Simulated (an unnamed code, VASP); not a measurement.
## Two plane-wave programs on Cu

File INCAR:

```
SYSTEM = Cu
PREC = Accurate ; ENCUT = 600
EDIFF = 1E-6 ; ISMEAR = 0
SIGMA = 0.1 ; LREAL = .FALSE.
LASPH = .TRUE. ; NELM = 80
ALGO = Normal ; ISIF = 3
LWAVE = .FALSE. ; LCHARG = .FALSE.
GGA = PE ; IBRION = 2
NSW = 90 ; EDIFFG = -0.04
```

File KPOINTS:

```
regular mesh
0
G
  6 6 2
  0 0 0
```

The input POSCAR:

```
Cu
1.0
    3.0707792702      0.0000000000      0.0000000000
   -1.5353896350      2.6593728573      0.0000000000
    0.0000000000      0.0000000000     10.0290739958
Cu
8
Direct
    0.0000000000      0.0000000000      0.0937500000
    0.0000000000      0.0000000000      0.5937500000
    0.0000000000      0.0000000000      0.4062500000
    0.0000000000      0.0000000000      0.9062500000
    0.3333333333      0.6666666667      0.1562500000
    0.6666666667      0.3333333333      0.6562500000
    0.3333333333      0.6666666667      0.3437500000
    0.6666666667      0.3333333333      0.8437500000
```

Input for the unnamed code:

```yaml
crystal:
  lattice:
    - [3.0707792702, 0.0, 0.0]
    - [-1.535389635, 2.6593728573, 0.0]
    - [0.0, 0.0, 10.0290739958]
  atoms:
    - { symbol: Cu, position: [0.0, 0.0, 0.09375] }
    - { symbol: Cu, position: [0.0, 0.0, 0.59375] }
    - { symbol: Cu, position: [0.0, 0.0, 0.40625] }
    - { symbol: Cu, position: [0.0, 0.0, 0.90625] }
    - { symbol: Cu, position: [0.3333333333, 0.6666666667, 0.15625] }
    - { symbol: Cu, position: [0.6666666667, 0.3333333333, 0.65625] }
    - { symbol: Cu, position: [0.3333333333, 0.6666666667, 0.34375] }
    - { symbol: Cu, position: [0.6666666667, 0.3333333333, 0.84375] }
basis:
  ecutwfc: 420
kpoints:
  mp_grid: { grid: [6, 6, 2] }
hamiltonian:
  xc: pbe
scf:
  occupations: { method: gaussian, width: 0.1 }
  lower_state_search: "off"
output:
  forces: true
  stress: true
  eigenvalues: true
relax:
  adjacent_minimum: "off"
  f_tol: 0.04
  max_steps: 70
  cell: { stress_tol: 0.4 }
```

Alike in both runs: task relaxation of cell and atoms; functional PBE; k mesh 6 × 6 × 2; occupations gaussian, width 0.1 eV; no spin polarisation.

|  | VASP | unnamed code |
| --- | --- | --- |
| version | VASP 6.6.1 | unnamed code |
| potentials or method | VASP PAW PBE potentials, release 64 (Cu), cutoff 600 eV | scalar-relativistic, plane waves, PAW |
| valence electrons in the cell | 88 | 152 |

|  | VASP | unnamed code | unnamed code less VASP |
| --- | --- | --- | --- |
| gap on the k mesh at the Fermi level, each at its own relaxed structure (eV) | none | none | - |
| relaxed volume (Å³/atom) | 19.11 | 16.31 | -2.797 |
| relaxed cell length with the largest relative difference (Å) | 12.334 | 9.545 | -2.7889 |

A gap of «none» marks a metal or a gap that the smearing closes. One of these differences is far larger than is usual between the two programs; its cause wasn't traced. VASP's potentials hold 88 valence electrons a cell and the unnamed code's 152, so a difference there can come from the potentials and not from the codes.

The k mesh is coarse, so the values compare programs but aren't converged. Noted on VASP's run: the volume moved by over 15 %.
